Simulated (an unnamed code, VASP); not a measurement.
Hf2Si in VASP and in the unnamed code

The input INCAR:

```
ALGO     = Fast           # electronic algorithm
EDIFF    = 1E-6           # SCF threshold, eV
ENCUT    = 520            # plane-wave cutoff, eV
GGA      = PS             # functional
ISIF     = 2              # what is computed and relaxed
ISMEAR   = 0              # smearing method
LASPH    = True           # aspherical terms in the spheres
LCHARG   = False          # write CHGCAR
LREAL    = False          # projectors in reciprocal space
LWAVE    = False          # write WAVECAR
NBANDS   = 33             # bands
NELM     = 80             # most SCF steps
PREC     = Accurate       # precision mode
SIGMA    = 0.15           # smearing width, eV
```

The input KPOINTS:

```
k-points
0
Gamma
  12 12 12
```

File POSCAR:

```
Hf2Si
1.0
   -3.0925596410      3.0925596410      2.7001880142
    3.0925596410     -3.0925596410      2.7001880142
    3.0925596410      3.0925596410     -2.7001880142
Hf Si
4 2
Direct
    0.8432528484      0.6567471516      0.5000000000
    0.3432528484      0.8432528484      0.1865056968
    0.1567471516      0.3432528484      0.5000000000
    0.6567471516      0.1567471516      0.8134943033
    0.7500000000      0.7500000000      0.0000000000
    0.2500000000      0.2500000000      0.0000000000
```

Input for the unnamed code:

```yaml
crystal:
  lattice:
    - [-3.092559641, 3.092559641, 2.7001880142]
    - [3.092559641, -3.092559641, 2.7001880142]
    - [3.092559641, 3.092559641, -2.7001880142]
  atoms:
    - { symbol: Hf, position: [0.8432528484, 0.6567471516, 0.5] }
    - { symbol: Hf, position: [0.3432528484, 0.8432528484, 0.1865056968] }
    - { symbol: Hf, position: [0.1567471516, 0.3432528484, 0.5] }
    - { symbol: Hf, position: [0.6567471516, 0.1567471516, 0.8134943033] }
    - { symbol: Si, position: [0.75, 0.75, 0.0] }
    - { symbol: Si, position: [0.25, 0.25, 0.0] }
basis:
  ecutwfc: 420
kpoints:
  mp_grid: { grid: [12, 12, 12] }
hamiltonian:
  xc: pbesol
scf:
  occupations: { method: gaussian, width: 0.15 }
output:
  forces: true
  stress: true
  eigenvalues: true
```

Change from the starting cell: strain -0.050 along x and y, +0.050 along z, atoms carried along.

Alike in both runs: task single point; functional PBEsol; k mesh 12 × 12 × 12; occupations gaussian, width 0.15 eV; no spin polarisation.

|  | VASP | unnamed code |
| --- | --- | --- |
| version | VASP 6.6.1 | unnamed code |
| potentials or method | VASP PAW PBE potentials, release 64 (Hf_pv, Si) | scalar-relativistic, plane waves, PAW |
| plane-wave cutoff (eV) | 520 | 420 |
| valence electrons in the cell | 48 | 112 |

The unnamed code gave:

| Property | Result |
| --- | --- |
| gap on the k mesh at the Fermi level (eV) | none |
| pressure (GPa) | 8.8 |
| traceless stress, the component that is largest in VASP (GPa) | -11.63 |
| rms of the force components (eV/Å) | 0.060 |

Q: Which values does VASP return?

A: gap on the k mesh at the Fermi level (eV): none; pressure (GPa): 8.7; traceless stress, the component that is largest in VASP (GPa): -11.62; rms of the force components (eV/Å): 0.052.

VASP's potentials were made for PBE, not for PBEsol. Atom by atom the forces differ by 0.008 eV/Å (rms over components). A gap of «none» marks a metal or a gap that the smearing closes. The functional is the same, so the differences come from potentials, cutoffs and numerics. VASP's potentials hold 48 valence electrons a cell and the unnamed code's 112, so a difference there can come from the potentials and not from the codes.

Neither program's run includes spin-orbit coupling.

Cost of the runs:

|  | VASP | unnamed code |
| --- | --- | --- |
| wall time | not given | 55 s |
| run on | 1 core | 2 threads |
| processor | Intel Xeon 6975P-C (Granite Rapids) | AMD EPYC (Zen 3) |
| launch command | `mpirun -np 1 vasp_std > vasp.out` | `dft run input.yaml --threads 2 --pin off --max-ram 5120MiB --backend cpu --events-out ev --progress --plain --runs-dir out` |

Each run was timed once on a host shared with other jobs, which can slow it. A run may also have computed things that aren't shown. The unnamed code was a development build.
